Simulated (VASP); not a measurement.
MnAs:

```
CELL_PARAMETERS angstrom
0.00000 2.85500 2.85500
2.85500 0.00000 2.85500
2.85500 2.85500 0.00000
ATOMIC_POSITIONS crystal
Mn 0.00000 0.00000 0.00000
As 0.25000 0.25000 0.25000
```

```yaml
Program: VASP 6.6.1
Task: relaxation of cell and atoms
Functional: PBE
Potentials_or_basis: VASP PAW PBE potentials, release 64 (Mn_pv, As)
Cutoff: 500 eV
k_mesh: 7 × 7 × 7
Occupations: fermi-dirac, width 0.1 eV
Spin: collinear spin, ferromagnetic start
Starting_moments: "[4.0, 0.0] μB"
Hubbard_terms: Mn d U = 3.9 eV
```

At the start: pressure 5.6 GPa; volume 23.27 Å³/atom.

Question: Where does the relaxation end?

Answer: Over 3 steps the energy falls by 37.2 meV/atom and the volume is 25.59 Å³/atom (+10.0 %); space group F-43m (No. 216, to 0.1 Å) before and after; moment 4.00 μB per cell.

Step by step:
```tsv
step	energy change (eV)	largest force (eV/Å)	pressure (GPa)	volume (Å³)
1	0.0000	0.0000	5.58	46.54
2	-0.0716	0.0000	-0.89	52.22
3	-0.0745	0.0000	0.02	51.18
```

Final structure:
```
CELL_PARAMETERS angstrom
0.00000 2.94691 2.94691
2.94691 0.00000 2.94691
2.94691 2.94691 0.00000
ATOMIC_POSITIONS crystal
Mn 0.00000 0.00000 0.00000
As 0.25000 0.25000 0.25000
```

Caveat: a cell with one magnetic atom can't hold antiferromagnetic order, which such compounds often take; the U is typed as a test and isn't derived for this compound.

Time and hardware: the PBE+U cell relaxation behind this (2 atoms in its input) took 2.2 min of wall time on one MPI rank of Intel Xeon 8481C. The command was `mpirun -np 1 vasp_std > vasp.out`. The host was shared with other jobs.
